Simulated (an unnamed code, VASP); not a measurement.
## Al5Cu in VASP and in the unnamed code

```
CELL_PARAMETERS angstrom
2.86989 0.00108 -0.00045
-1.43401 2.48516 0.00029
-0.00399 -0.00056 26.31469
ATOMIC_POSITIONS crystal
Al 0.00000 0.99998 0.00000
Al 0.00000 0.99996 0.50000
Al 0.33102 0.66636 0.41262
Al 0.33597 0.66696 0.91261
Al 0.66264 0.33288 0.32574
Al 0.67094 0.33385 0.82573
Al 0.32906 0.66621 0.17426
Al 0.33735 0.66709 0.67427
Al 0.66404 0.33306 0.08739
Al 0.66898 0.33360 0.58739
Cu 0.99536 0.99950 0.25000
Cu 0.00462 0.00055 0.75000
```

Change from the starting cell: cell x2, atoms moved at random (sigma 0.1 Å) and cell strained at random (1.5 %), then relaxed without symmetry.

Alike in both runs: functional PBE; k mesh 12 × 12 × 1; occupations gaussian, width 0.2 eV; no spin polarisation.

The unnamed code relaxed the structure, and its values are those at the end. VASP's run is a single point on that final structure, the one shown.

```csv
,VASP,unnamed code
version,VASP 6.6.1,unnamed code
potentials or method,"VASP PAW PBE potentials, release 64 (Al, Cu)","scalar-relativistic, plane waves, PAW"
plane-wave cutoff (eV),520,420
valence electrons in the cell,52,68
```

|  | VASP | unnamed code | unnamed code less VASP |
| --- | --- | --- | --- |
| gap on the k mesh at the Fermi level (eV) | none | none | - |
| pressure (GPa) | 0.1 | 0.0 | -0.05 |
| rms of the force components (eV/Å) | 0.008 | 0.002 | -0.0055 |

A gap of «none» marks a metal or a gap that the smearing closes. VASP's potentials hold 52 valence electrons a cell and the unnamed code's 68, so a difference there can come from the potentials and not from the codes.

How long it took:

- unnamed code: 119 s of wall time on 4 threads of an Arm Neoverse V2, started by `dft run input.yaml --threads 4 --pin off --max-ram 8192MiB --backend cpu --events-out ev --progress --plain --runs-dir out`.

Each time is that of a single run on a shared host, so it is rough. The unnamed code's time covers its whole relaxation, of 7 steps. The unnamed code was a development build. These times show the scale of the cost.
